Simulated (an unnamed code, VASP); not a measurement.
# Mg4Be5Zn3S12: VASP beside the unnamed code

```xyz
24
Lattice="5.5384 3.1940 -0.0374 -0.0710 6.4410 6.0970 5.5836 -3.3423 6.1616" Properties=species:S:1:pos:R:3 pbc="T T T"
Be    1.8050    5.4134    5.9919
Be    3.6708    8.5504    6.0798
Be    5.4984    0.9554    9.3838
Be    3.5834    4.3581    3.0931
Be    7.4707    4.0775    9.2943
Mg    5.6343   -1.2670    6.2156
Mg    3.6345    2.1207    6.1533
Mg    7.3759    2.0081    6.2599
Mg    3.6786    4.1617    9.1552
S     5.3316    5.4674    2.4603
S     9.2457    4.9838    8.5447
S     1.8983   -1.0277    2.0332
S     7.3107    1.9896    8.6996
S     5.7702    5.1941    8.4371
S     3.6846    2.3211    2.1696
S     7.2667    4.1853    5.2375
S     5.4955    7.6505    5.3419
S     9.2336    0.7185    5.4279
S     3.5089    4.3784    5.2504
S     7.5770    4.0776   11.4577
S     5.4945    0.9320    5.2384
Zn    5.4795    5.3998    6.0752
Zn    1.8033    1.1337    2.9598
Zn    5.5746    1.0581    2.9151
```

Alike in both runs: functional PBE; k mesh 3 × 2 × 2; occupations gaussian, width 0.1 eV; no spin polarisation.

The unnamed code relaxed the structure, and its values are those at the end. VASP's run is a single point on that final structure, the one shown.

|  | VASP | unnamed code |
| --- | --- | --- |
| version | VASP 6.6.1 | unnamed code |
| potentials or method | VASP PAW PBE potentials, release 64 (Be, Mg, S, Zn) | scalar-relativistic, plane waves, PAW |
| plane-wave cutoff (eV) | 520 | 420 |
| valence electrons in the cell | 126 | 158 |

```tsv
	VASP	unnamed code	unnamed code less VASP
gap on the k mesh at the Fermi level (eV)	3.38	3.38	-0.002
least direct gap on the mesh (eV)	3.38	3.38	-0.002
pressure (GPa)	0.0	0.0	+0.02
rms of the force components (eV/Å)	0.009	0.006	-0.0033
```

VASP's potentials hold 126 valence electrons a cell and the unnamed code's 158, so a difference there can come from the potentials and not from the codes.

How long it took:

|  | VASP | unnamed code |
| --- | --- | --- |
| wall time | not given | 11 s |
| run on | 1 core | 4 threads |
| processor | Intel Xeon Platinum 8488C (Sapphire Rapids) | Intel Xeon 6975P-C (Granite Rapids) |
| launch command | `mpirun -np 1 vasp_std > vasp.out` | `dft run input.yaml --threads 4 --pin off --max-ram 9216MiB --backend cpu --events-out ev --progress --plain --runs-dir out` |

Each time is that of a single run on a shared host, so it is rough. The unnamed code's time covers its whole relaxation, of 2 steps. The unnamed code was a development build.
